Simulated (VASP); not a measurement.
# Li (P6_3/mmc) in VASP: notebook, part 2 of 2

VASP 6.6.1. The steps go on from the part before.

### 4 Single point, PBE

File INCAR:

```
ALGO     = Normal         # electronic algorithm
EDIFF    = 1E-6           # SCF threshold, eV
ENCUT    = 750            # plane-wave cutoff, eV
GGA      = PE             # functional
GGA_COMPAT= False        
ISIF     = 2              # what is computed and relaxed
ISMEAR   = 0              # smearing method
LASPH    = True           # aspherical terms in the spheres
LCHARG   = False          # write CHGCAR
LREAL    = False          # projectors in reciprocal space
LWAVE    = False          # write WAVECAR
NBANDS   = 14             # bands
NELM     = 120            # most SCF steps
PREC     = Accurate       # precision mode
SIGMA    = 0.1            # smearing width, eV
```

File KPOINTS:

```
k-points
0
Gamma
  6 6 2
```

File POSCAR:

```
Li
1.0
    3.0343856762      0.0000000000      0.0000000000
   -1.5171928381      2.6278550805      0.0000000000
    0.0000000000      0.0000000000     10.2162076700
Li
4
Direct
    0.2450000000      0.9910000000      0.6120000000
    0.5783333333      1.6576666667      0.8620000000
    0.2450000000      0.9910000000      1.1120000000
    0.9116666667      1.3243333333      1.3620000000
```

Potentials or basis: VASP PAW PBE potentials, release 64 (Li_sv).

Command:

```bash
cat potpaw_PBE.64/Li_sv/POTCAR > POTCAR
mpirun -np 1 vasp_std > vasp.out
```

OUTCAR:

```text
EDIFF = 1E-6
   ENCUT = 750
   GGA = PE
   ISIF = 2
   ISMEAR = 0
   LASPH = True
   LREAL = False
   NELM = 120
   PREC = Accurate

 ion  position               nearest neighbor table
   1  0.245  0.991  0.612-
   2  0.578  0.658  0.862-
   3  0.245  0.991  0.112-
   4  0.912  0.324  0.362-

  LATTYP: Found a hexagonal cell.
 ALAT       =     3.0343856762
 C/A-ratio  =     3.3668125150

  Lattice vectors:

 A1 = (   3.0343856762,   0.0000000000,   0.0000000000)
 A2 = (  -1.5171928381,   2.6278550805,   0.0000000000)
 A3 = (   0.0000000000,   0.0000000000,  10.2162076700)

Analysis of symmetry for initial positions (statically):
=====================================================================
 Subroutine PRICEL returns:
 Original cell was already a primitive cell.

 Routine SETGRP: Setting up the symmetry group for a
 hexagonal supercell.

 Subroutine GETGRP returns: Found 24 space group operations
 (whereof  1 operations were pure point group operations)
 out of a pool of 24 trial point group operations.

The static configuration has the point symmetry C_1 .
 The point group associated with its full space group is D_6h.

Analysis of symmetry for dynamics (positions and initial velocities):
=====================================================================
 Subroutine PRICEL returns:
 Original cell was already a primitive cell.

 Routine SETGRP: Setting up the symmetry group for a
 hexagonal supercell.

 Subroutine GETGRP returns: Found 24 space group operations
 (whereof  1 operations were pure point group operations)
 out of a pool of 24 trial point group operations.

The dynamic configuration has the point symmetry C_1 .
 The point group associated with its full space group is D_6h.

 Subroutine INISYM returns: Found 24 space group operations
 (whereof  1 operations are pure point group operations),
[... 118 lines left out ...]
   LEPSILON=     F    determine dielectric tensor
   LRPA    =     F    only Hartree local field effects (RPA)
 non-spin polarized calculation
 Gauss-broadening in eV      SIGMA  =   0.10
  energy-cutoff  :      750.00
  volume of cell :       81.46
 maximum number of plane-waves:      3830
 NGX is ok and might be reduce to    28

 number of electron      11.9999993 magnetization

 Free energy of the ion-electron system (eV)
  ---------------------------------------------------
  ext. energy  EPLUGINS =         0.00000000
  ---------------------------------------------------
  free energy    TOTEN  =        -7.60647747 eV

  energy without entropy =       -7.59718261  energy(sigma->0) =       -7.60183004

 E-fermi :   0.5306     XC(G=0):  -7.0326

 val. band max:        0.4409429285   @ k =   0.0000   0.0000   0.0000
 cond. band min:       0.6173619195   @ k =   0.5000  -0.0000   0.0000
 fundamental gap:      0.1764189909
 Fermi energy:         0.5305624216

 k-point     1 :       0.0000    0.0000    0.0000
  band No.  band energies     occupation
      1     -45.9193      2.00000
      2     -45.9120      2.00000
      3     -45.9108      2.00000
      4     -45.9035      2.00000
      5      -2.9532      2.00000
      6      -1.8846      2.00000
      7      -1.8837      2.00000
      8       0.4409      1.79499
      9       3.2659      0.00000
     10       8.0926      0.00000
     11       8.0955      0.00000
     12      13.4476      0.00000
     13      13.4476      0.00000
     14      13.9988      0.00000
[... 207 lines left out ...]
      1     -45.8973      2.00000
      2     -45.8973      2.00000
      3     -45.8960      2.00000
      4     -45.8960      2.00000
      5       2.2544      0.00000
      6       2.2544      0.00000
      7       2.8876      0.00000
      8       2.8876      0.00000
      9       3.1384      0.00000
     10       3.1384      0.00000
     11       4.6525      0.00000
     12       4.6525      0.00000
     13       6.9472      0.00000
     14       6.9472      0.00000

------------------------ aborting loop because EDIFF is reached ----------------------------------------

  FORCE on cell =-STRESS in cart. coord.  units (eV):
  Direction    XX          YY          ZZ          XY          YZ          ZX
  --------------------------------------------------------------------------------------
  -------------------------------------------------------------------------------------
  Total        0.3336249      0.3336249     -0.9469397      0.0000000      0.0000000     -0.0000000
  in kB        6.5615604      6.5615604    -18.6239161      0.0000000      0.0000000     -0.0000000
  external PRESSURE =      -1.8335984 kB  Pullay stress =       0.0000000 kB

 VOLUME and BASIS-vectors are now :
 -----------------------------------------------------------------------------
  energy-cutoff  :      750.00
  volume of cell :       81.46
      direct lattice vectors                 reciprocal lattice vectors
     3.034385676  0.000000000  0.000000000     0.329555998  0.190269244  0.000000000
    -1.517192838  2.627855080  0.000000000     0.000000000  0.380538488  0.000000000
     0.000000000  0.000000000 10.216207670     0.000000000  0.000000000  0.097883680

 POSITION                                       TOTAL-FORCE (eV/Angst)
 -----------------------------------------------------------------------------------
     -0.76011      2.60420      6.25232         0.000000     -0.000000      0.000000
      0.75708      1.72825      8.80637        -0.000000      0.000000      0.000000
     -0.76011      2.60420      1.14422         0.000000     -0.000000      0.000000
      2.27427      0.85230      3.69827         0.000000     -0.000000      0.000000
 -----------------------------------------------------------------------------------
    total drift:                                0.000000      0.000003      0.000000

  FREE ENERGIE OF THE ION-ELECTRON SYSTEM (eV)
  ---------------------------------------------------
  free  energy   TOTEN  =        -7.6064774662 eV

  energy  without entropy=       -7.5971826063  energy(sigma->0) =       -7.60183004
```

OSZICAR:

```text
N       E                     dE             d eps       ncg     rms          rms(c)
DAV:   1     0.568743756661E+02    0.56874E+02   -0.67343E+03   392   0.105E+03
DAV:   2     0.569784493699E+01   -0.51177E+02   -0.49182E+02   428   0.243E+02
DAV:   3    -0.722111454258E+01   -0.12919E+02   -0.12758E+02   760   0.541E+01
DAV:   4    -0.758920066071E+01   -0.36809E+00   -0.36779E+00   526   0.174E+01
DAV:   5    -0.761256719239E+01   -0.23367E-01   -0.23366E-01   630   0.289E+00    0.474E-01
DAV:   6    -0.760873766417E+01    0.38295E-02   -0.43965E-03   632   0.450E-01    0.276E-01
DAV:   7    -0.760647747287E+01    0.22602E-02   -0.45344E-03   760   0.281E-01    0.664E-02
DAV:   8    -0.760666018456E+01   -0.18271E-03   -0.19753E-04   672   0.111E-01    0.106E-01
DAV:   9    -0.760648533754E+01    0.17485E-03   -0.12003E-04   716   0.751E-02    0.327E-03
DAV:  10    -0.760647930996E+01    0.60276E-05   -0.99558E-06   552   0.282E-02    0.758E-04
DAV:  11    -0.760647764975E+01    0.16602E-05   -0.38909E-07   406   0.570E-03    0.597E-04
DAV:  12    -0.760647746621E+01    0.18354E-06   -0.17919E-07   352   0.354E-03
   1 F= -.76064775E+01 E0= -.76018300E+01  d E =-.929486E-02
```

Run time: 48 s. Hardware: 1 thread of Intel Xeon 8259CL, shared host; peak memory 0.25 GiB.

What came out:

```yaml
Free_energy: -7.6065 eV
Pressure: -0.2 GPa
Band_gap_on_the_k_mesh: zero (bands 6 and 7 overlap by 4.15 eV)
```

Levels at points of the mesh, in eV from the Fermi level:
```csv
k point,band 3,band 4,band 5,band 6,band 7,band 8,band 9,band 10
"(0.00, 0.00, 0.00)",-46.44,-46.43,-3.48,-2.42,-2.41,-0.09,2.74,7.56
"(0.50, 0.00, 0.00)",-46.43,-46.43,0.09,0.62,0.80,1.37,3.45,3.52
"(0.00, 0.00, 0.50)",-46.44,-46.44,-3.22,-3.22,-1.14,-1.14,4.42,4.42
"(0.50, 0.00, 0.50)",-46.43,-46.43,0.26,0.26,1.16,1.16,3.75,3.75
```

Caveat: the k points lie up to 0.40 Å⁻¹ apart, too coarse for converged energies and pressures of a metal.

The gap in the log of VASP goes by the Fermi energy; the results here count the filled bands.